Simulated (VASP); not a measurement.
# MoRu5 (P-62m) in VASP: notebook

The runs below take MoRu5 through single point, with PBE.

Everything below comes from runs of VASP 6.6.1. Logs are shortened: lines on timing, memory, paths and dates and some standing lists are left out, and cuts for length are marked.

## Step 1: The cell of the first run

It takes space group P-62m (No. 189, hexagonal). The conventional cell has a = 4.754 Å, b = 4.754 Å, c = 4.324 Å, α = 90.00°, β = 90.00°, γ = 120.00°. Mo (site symmetry -62m) has 12 Ru at 2.69 to 2.74 Å within 3.6 Å. Within 3.5 Å of Ru (site symmetry -6) lie 9 Ru at 2.67 to 2.74 Å and 3 Mo at 2.74 Å. Ru (site symmetry m2m) has 10 Ru at 2.67 to 2.78 Å and 2 Mo at 2.69 Å within 3.5 Å.

## Step 2: Single point, PBE

Contents of INCAR:

```
SYSTEM = MoRu5
ALGO     = Normal         ! electronic algorithm
EDIFF    = 1E-6           ! SCF threshold, eV
ENCUT    = 500            ! plane-wave cutoff, eV
GGA      = PE             ! functional
GGA_COMPAT= .FALSE.      
ISIF     = 2              ! what is computed and relaxed
ISMEAR   = -1             ! smearing method
LASPH    = .TRUE.         ! aspherical terms in the spheres
LCHARG   = .TRUE.         ! write CHGCAR
LELF     = .TRUE.         ! ELF
LREAL    = .FALSE.        ! projectors in reciprocal space
LVHAR    = .TRUE.       
LWAVE    = .FALSE.        ! write WAVECAR
NBANDS   = 51             ! bands
NELM     = 120            ! most SCF steps
PREC     = Accurate       ! precision mode
SIGMA    = 0.15           ! smearing width, eV
```

Contents of KPOINTS:

```
k-points
0
G
  12 12 10
  0 0 0
```

Contents of POSCAR:

```
MoRu5
1.0
    4.7540249068      0.0000000000      0.0000000000
   -2.3770124534      4.1171063395      0.0000000000
    0.0000000000      0.0000000000      4.3241152919
Mo Ru
1 5
Direct
    0.0000000000      0.0000000000      0.0000000000
    0.3333333333      0.6666666667      0.0000000000
    0.6666666667      0.3333333333      0.0000000000
    0.6619859419      0.6619859419      0.5000000000
    0.3380140581      0.0000000000      0.5000000000
    0.0000000000      0.3380140581      0.5000000000
```

Potentials or basis: VASP PAW PBE potentials, release 64 (Mo_sv, Ru_pv).

Run with:

```console
> cat potpaw_PBE.64/Mo_sv/POTCAR potpaw_PBE.64/Ru_pv/POTCAR > POTCAR
> mpirun -np 1 vasp_std > vasp.out
```

OUTCAR:

```text
SYSTEM = MoRu5
   EDIFF = 1E-6
   ENCUT = 500
   GGA = PE
   ISIF = 2
   ISMEAR = -1
   LASPH = .TRUE.
   LREAL = .FALSE.
   NELM = 120
   PREC = Accurate

 ion  position               nearest neighbor table
   1  0.000  0.000  0.000-   4 2.69   6 2.69   4 2.69   6 2.69   5 2.69   5 2.69   2 2.74   3 2.74
                             2 2.74   3 2.74   3 2.74   2 2.74
   2  0.333  0.667  0.000-   5 2.67   5 2.67   6 2.67   6 2.67   4 2.67   4 2.67   3 2.74   1 2.74
                             3 2.74   1 2.74   1 2.74   3 2.74
   3  0.667  0.333  0.000-   6 2.67   6 2.67   5 2.67   5 2.67   4 2.67   4 2.67   2 2.74   1 2.74
                             2 2.74   1 2.74   1 2.74   2 2.74
   4  0.662  0.662  0.500-   3 2.67   3 2.67   2 2.67   2 2.67   1 2.69   1 2.69   5 2.73   5 2.73
                             6 2.73   6 2.73   6 2.78   5 2.78
   5  0.338  0.000  0.500-   2 2.67   2 2.67   3 2.67   3 2.67   1 2.69   1 2.69   4 2.73   6 2.73
                             6 2.73   4 2.73   6 2.78   4 2.78
   6  0.000  0.338  0.500-   3 2.67   3 2.67   2 2.67   2 2.67   1 2.69   1 2.69   5 2.73   5 2.73
                             4 2.73   4 2.73   4 2.78   5 2.78

  LATTYP: Found a hexagonal cell.
 ALAT       =     4.7540249068
 C/A-ratio  =     0.9095693390

  Lattice vectors:

 A1 = (   4.7540249068,   0.0000000000,   0.0000000000)
 A2 = (  -2.3770124534,   4.1171063395,   0.0000000000)
 A3 = (   0.0000000000,   0.0000000000,   4.3241152919)

Analysis of symmetry for initial positions (statically):
=====================================================================
 Subroutine PRICEL returns:
 Original cell was already a primitive cell.

 Routine SETGRP: Setting up the symmetry group for a
 hexagonal supercell.

 Subroutine GETGRP returns: Found 12 space group operations
 (whereof 12 operations were pure point group operations)
 out of a pool of 24 trial point group operations.

The static configuration has the point symmetry D_3h.

Analysis of symmetry for dynamics (positions and initial velocities):
=====================================================================
 Subroutine PRICEL returns:
 Original cell was already a primitive cell.

 Routine SETGRP: Setting up the symmetry group for a
 hexagonal supercell.

 Subroutine GETGRP returns: Found 12 space group operations
 (whereof 12 operations were pure point group operations)
 out of a pool of 24 trial point group operations.

The dynamic configuration has the point symmetry D_3h.

 Subroutine INISYM returns: Found 12 space group operations
 (whereof 12 operations are pure point group operations),
 and found     1 'primitive' translations

----------------------------------------------------------------------------------------

                                     Primitive cell

  volume of cell :      84.6352

  direct lattice vectors                    reciprocal lattice vectors
     4.754024907  0.000000000  0.000000000     0.210348078  0.121444519  0.000000000
    -2.377012453  4.117106340  0.000000000     0.000000000  0.242889038  0.000000000
     0.000000000  0.000000000  4.324115292     0.000000000  0.000000000  0.231261179

  length of vectors
     4.754024907  4.754024907  4.324115292     0.242889038  0.242889038  0.231261179

  position of ions in fractional coordinates (direct lattice)
     0.000000000  0.000000000  0.000000000
     0.333333333  0.666666667  0.000000000
     0.666666667  0.333333333  0.000000000
     0.661985942  0.661985942  0.500000000
     0.338014058  0.000000000  0.500000000
     1.000000000  0.338014058  0.500000000

  ion indices of the primitive-cell ions
   primitive index   ion index
                 1           1
                 2           2
                 3           3
                 4           4
                 5           5
                 6           6

----------------------------------------------------------------------------------------

 KPOINTS: k-points

Automatic generation of k-mesh.
 Grid dimensions read from file:
 generate k-points for:   12   12   10

 Generating k-lattice:

  Cartesian coordinates                     Fractional coordinates (reciprocal lattice)
     0.017529006  0.010120377  0.000000000     0.083333333 -0.000000000  0.000000000
     0.000000000  0.020240753  0.000000000     0.000000000  0.083333333  0.000000000
     0.000000000  0.000000000  0.023126118     0.000000000  0.000000000  0.100000000

  Length of vectors
     0.020240753  0.020240753  0.023126118

  Shift w.r.t. Gamma in fractional coordinates (k-lattice)
     0.000000000  0.000000000  0.000000000

 Subroutine IBZKPT returns following result:
 ===========================================

 Found    114 irreducible k-points:

 Following reciprocal coordinates:
            Coordinates               Weight
  0.000000  0.000000  0.000000      1.000000
  0.083333 -0.000000  0.000000      6.000000
  0.166667  0.000000  0.000000      6.000000
  0.250000 -0.000000  0.000000      6.000000
  0.333333 -0.000000  0.000000      6.000000
  0.416667  0.000000  0.000000      6.000000
[... 16 lines left out ...]
  0.250000 -0.000000  0.100000     12.000000
  0.333333 -0.000000  0.100000     12.000000
 [... further k-points ...]
   k-points           NKPTS =    114   k-points in BZ     NKDIM =    114   number of bands    NBANDS=     51
   number of dos      NEDOS =    301   number of ions     NIONS =      6
   total plane-waves  NPLWV =  41472
   dimension x,y,z NGX =    36 NGY =   36 NGZ =   32
   dimension x,y,z NGXF=    72 NGYF=   72 NGZF=   64
   ions per type =               1   5
   NGX,Y,Z   is equivalent  to a cutoff of  12.59, 12.59, 12.30 a.u.
   NGXF,Y,Z  is equivalent  to a cutoff of  25.18, 25.18, 24.61 a.u.
 SYSTEM =  MoRu5
   PREC   = accura    normal or accurate (medium, high low for compatibility)
   ISTART =      0    job   : 0-new  1-cont  2-samecut
   ICHARG =      2    charge: 1-file 2-atom 10-const
   ISPIN  =      1    spin polarized calculation?
   LNONCOLLINEAR =      F non collinear calculations
   LSORBIT =      F    spin-orbit coupling
   LASPH  =      T    aspherical Exc in radial PAW
   ENCUT  =  500.0 eV  36.75 Ry    6.06 a.u.   8.67  8.67  7.88*2*pi/ulx,y,z
   NELM   =    120;   NELMIN=  2; NELMDL= -5     # of ELM steps
   EDIFF  = 0.1E-05   stopping-criterion for ELM
   LREAL  =      F    real-space projection
   EDIFFG = 0.1E-04   stopping-criterion for IOM
   NSW    =      0    number of steps for IOM
   IBRION =     -1    ionic relax: 0-MD 1-quasi-New 2-CG
   NFREE  =      0    steps in history (QN), initial steepest desc. (CG)
   ISIF   =      2    stress and relaxation
   ISYM   =      2    0-nonsym 1-usesym 2-fastsym
   POTIM  = 0.5000    time-step for ionic-motion
   TEBEG  =    0.0;   TEEND  =   0.0 temperature during run
   PSTRESS=    0.0 pullay stress
   NELECT =      84.0000    total number of electrons
   NUPDOWN=      -1.0000    fix difference up-down
   EMIN   =  10.00;   EMAX   =-10.00  energy-range for DOS
   EFERMI =   0.00;   METHOD = LEGACY
   ISMEAR =    -1;   SIGMA  =   0.15  broadening in eV -4-tet -1-fermi 0-gaus
   EFERMI_NEDOS =   21; number of points for ismear=-14 and -15
   IALGO  =     38    algorithm
   IMIX   =      4    mixing-type and parameters
     AMIX     =   0.40;   BMIX     =  1.00
     AMIX_MAG =   1.60;   BMIX_MAG =  1.00
  volume/ion in A,a.u.               =      14.11        95.19
  Fermi-wavevector in a.u.,A,eV,Ry     =   1.632993  3.085909 36.282196  2.666666
  Thomas-Fermi vector in A             =   2.724872
   LORBIT       =      0    0 simple, 1 ext, 2 COOP (PROOUT), +10 PAW based schemes
   GGA     = PE    functional components
   LHFCALC =     F    Hartree Fock is set to
   AEXX    =    0.0000 exact exchange contribution
   IVDW    =     0    specifies the selected vdW correction
   LEPSILON=     F    determine dielectric tensor
   LRPA    =     F    only Hartree local field effects (RPA)
 non-spin polarized calculation
  energy-cutoff  :      500.00
  volume of cell :       84.64
 maximum number of plane-waves:      2166
 NGX is ok and might be reduce to    36

 number of electron      84.0000029 magnetization

 Free energy of the ion-electron system (eV)
  ---------------------------------------------------
  ext. energy  EPLUGINS =         0.00000000
  ---------------------------------------------------
  free energy    TOTEN  =       -57.48756274 eV

  energy without entropy =      -57.09489672  energy(sigma->0) =      -57.29122973

 E-fermi :  12.3905     XC(G=0): -13.8971

 val. band max:       12.3872435365   @ k =   0.0833  -0.0000   0.2000
 cond. band min:      12.3907938327   @ k =   0.0833   0.0833   0.1000
 fundamental gap:      0.0035502963
 Fermi energy:        12.3904690428

 k-point     1 :       0.0000    0.0000    0.0000
  band No.  band energies     occupation
      1     -48.4900      2.00000
      2     -30.8811      2.00000
      3     -30.6374      2.00000
      4     -30.6374      2.00000
      5     -30.5815      2.00000
      6     -30.4729      2.00000
[... 43 lines left out ...]
     50      14.7519      0.00000
     51      14.7519      0.00000

 k-point     2 :       0.0833   -0.0000    0.0000
  band No.  band energies     occupation
      1     -48.4901      2.00000
      2     -30.8758      2.00000
      3     -30.6484      2.00000
      4     -30.6435      2.00000
      5     -30.5728      2.00000
      6     -30.4719      2.00000
[... 43 lines left out ...]
     50      14.7691      0.00000
     51      15.2593      0.00000

 k-point     3 :       0.1667    0.0000    0.0000
  band No.  band energies     occupation
      1     -48.4902      2.00000
      2     -30.8604      2.00000
      3     -30.6738      2.00000
      4     -30.6480      2.00000
      5     -30.5545      2.00000
      6     -30.4743      2.00000
[... 43 lines left out ...]
     50      14.8146      0.00000
     51      16.3036      0.00000
[... 1027 lines left out ...]
 k-point    23 :       0.2500   -0.0000    0.1000
  band No.  band energies     occupation
      1     -48.4905      2.00000
      2     -30.8245      2.00000
      3     -30.7155      2.00000
      4     -30.6440      2.00000
      5     -30.5769      2.00000
      6     -30.5101      2.00000
[... 43 lines left out ...]
     50      14.7844      0.00000
     51      16.7167      0.00000

 k-point    24 :       0.3333   -0.0000    0.1000
  band No.  band energies     occupation
      1     -48.4906      2.00000
      2     -30.7998      2.00000
      3     -30.7390      2.00000
      4     -30.6240      2.00000
      5     -30.5747      2.00000
      6     -30.5180      2.00000
[... 43 lines left out ...]
     50      14.8423      0.00000
     51      15.7771      0.00000

 [... further k-points ...]

------------------------ aborting loop because EDIFF is reached ----------------------------------------

  FORCE on cell =-STRESS in cart. coord.  units (eV):
  Direction    XX          YY          ZZ          XY          YZ          ZX
  --------------------------------------------------------------------------------------
  -------------------------------------------------------------------------------------
  Total        0.0374065      0.0374065      0.0438047      0.0000000     -0.0000000      0.0000000
  in kB        0.7081196      0.7081196      0.8292409      0.0000000     -0.0000000      0.0000000
  external PRESSURE =       0.7484934 kB  Pullay stress =       0.0000000 kB

 VOLUME and BASIS-vectors are now :
 -----------------------------------------------------------------------------
  energy-cutoff  :      500.00
  volume of cell :       84.64
      direct lattice vectors                 reciprocal lattice vectors
     4.754024907  0.000000000  0.000000000     0.210348078  0.121444519  0.000000000
    -2.377012453  4.117106340  0.000000000     0.000000000  0.242889038  0.000000000
     0.000000000  0.000000000  4.324115292     0.000000000  0.000000000  0.231261179

 POSITION                                       TOTAL-FORCE (eV/Angst)
 -----------------------------------------------------------------------------------
      0.00000      0.00000      0.00000         0.000000      0.000000      0.000000
     -0.00000      2.74474      0.00000         0.000000      0.000000      0.000000
      2.37701      1.37237      0.00000         0.000000      0.000000      0.000000
      1.57355      2.72547      2.16206        -0.003505     -0.006070      0.000000
      1.60693      0.00000      2.16206         0.007009      0.000000      0.000000
     -0.80346      1.39164      2.16206        -0.003505      0.006070      0.000000
 -----------------------------------------------------------------------------------
    total drift:                               -0.000001     -0.000001      0.000000

  FREE ENERGIE OF THE ION-ELECTRON SYSTEM (eV)
  ---------------------------------------------------
  free  energy   TOTEN  =       -57.4875627438 eV

  energy  without entropy=      -57.0948967157  energy(sigma->0) =      -57.29122973
```

Run time: 9.2 min. Hardware: 1 thread of Oxide Virtual Turin-like, shared host; peak memory 0.42 GiB.

Results:

```
Free energy            : -57.4876 eV
Pressure               : 0.1 GPa
Largest force          : 0.007 eV/Å
Band gap on the k mesh : zero (bands 42 and 43 overlap by 1.23 eV)
```

Forces in eV/Å, atoms in the order of the input:
```
Mo   0.000  0.000  0.000
Ru   0.000  0.000  0.000
Ru   0.000  0.000  0.000
Ru  -0.004 -0.006  0.000
Ru   0.007  0.000  0.000
Ru  -0.004  0.006  0.000
```

## Step 3: Single point, PBE, collinear spin, ferromagnetic start

This run uses another cell than the first one, of 14.14 Å³/atom.

Contents of INCAR:

```
PREC = Accurate
ENCUT = 500
EDIFF = 1E-6
ISMEAR = 0
SIGMA = 0.1
LREAL = F
LASPH = T
NELM = 200
ALGO = Normal
ISIF = 2
LWAVE = F
LCHARG = F
ISPIN = 2
MAGMOM = 1 1 1 1 1 1
LORBIT = 11
LMAXMIX = 4
GGA = PE
NBANDS = 55
GGA_COMPAT = F
```

Contents of KPOINTS:

```
Automatic mesh
0
Gamma
  6 6 4
```

Contents of POSCAR:

```
MoRu5
1.0
    4.7160651200      0.0000000000      0.0000000000
   -2.3580325600      4.0842322000      0.0000000000
    0.0000000000      0.0000000000      4.4047989400
Mo Ru
1 5
Direct
    0.0000000000      0.0000000000      0.0000000000
    0.3333333300      0.6666666700      0.0000000000
    0.6666666700      0.3333333300      0.0000000000
    0.6666666700      0.6666666700      0.5000000000
    0.3333333300      0.0000000000      0.5000000000
    0.0000000000      0.3333333300      0.5000000000
```

Potentials or basis: VASP PAW PBE potentials, release 64 (Mo_sv, Ru_pv).

Run with:

```console
> cat potpaw_PBE.64/Mo_sv/POTCAR potpaw_PBE.64/Ru_pv/POTCAR > POTCAR
> mpirun -np 1 vasp_std > vasp.out
```

It took 3.6 min on 1 thread of Oxide Virtual Turin-like, shared host; peak memory 0.27 GiB.

Results (log left out):

| Quantity | Value |
| --- | --- |
| Free energy | -57.2608 eV |
| Pressure | -1.4 GPa |
| Largest force | 0.394 eV/Å |
| Band gap on the k mesh | zero (filled and empty bands overlap) |
| Net moment | 0.00 μB per cell |
| Valence electrons inside the program's atomic spheres | Mo 12.47; Ru 12.65, 12.64 (each value once) |

Forces in eV/Å, atoms in the order of the input:
```
Mo   0.000  0.000  0.000
Ru   0.000  0.000  0.000
Ru   0.000  0.000  0.000
Ru  -0.197 -0.341  0.000
Ru   0.394  0.000  0.000
Ru  -0.197  0.341  0.000
```

Stress tensor (GPa, compression positive):
```
 2.66  0.00  0.00
 0.00  2.66  0.00
 0.00  0.00 -9.38
```

Levels at points of the mesh, in eV from the Fermi level:
Spin up:
| k point | band 40 | band 41 | band 42 | band 43 | band 44 | band 45 | band 46 | band 47 |
| --- | --- | --- | --- | --- | --- | --- | --- | --- |
| (0.00, 0.00, 0.00) | -0.82 | -0.68 | -0.68 | 0.95 | 1.23 | 1.23 | 1.23 | 1.36 |
| (0.50, 0.00, 0.00) | -0.88 | -0.85 | -0.32 | 0.09 | 0.34 | 0.85 | 1.56 | 1.69 |
| (0.00, 0.00, 0.50) | -0.91 | -0.91 | -0.64 | -0.64 | 0.78 | 0.78 | 0.99 | 0.99 |
| (0.50, 0.00, 0.50) | -0.57 | -0.38 | 0.59 | 0.93 | 1.09 | 1.12 | 1.66 | 1.76 |
Spin down:
```csv
k point,band 39,band 40,band 41,band 42,band 43,band 44,band 45,band 46,band 47,band 48
"(0.00, 0.00, 0.00)",-0.82,-0.82,-0.68,-0.68,0.95,1.23,1.23,1.23,1.36,1.36
"(0.50, 0.00, 0.00)",-1.21,-0.88,-0.85,-0.32,0.09,0.34,0.85,1.56,1.69,1.98
"(0.00, 0.00, 0.50)",-1.96,-0.90,-0.90,-0.64,-0.64,0.78,0.78,0.99,0.99,1.24
"(0.50, 0.00, 0.50)",-0.81,-0.57,-0.38,0.59,0.93,1.09,1.12,1.66,1.76,2.05
```

Caveat: the stress differs along the axes, from -9 to 3 GPa.

The gap in the log of VASP goes by the Fermi energy; the results here count the filled bands.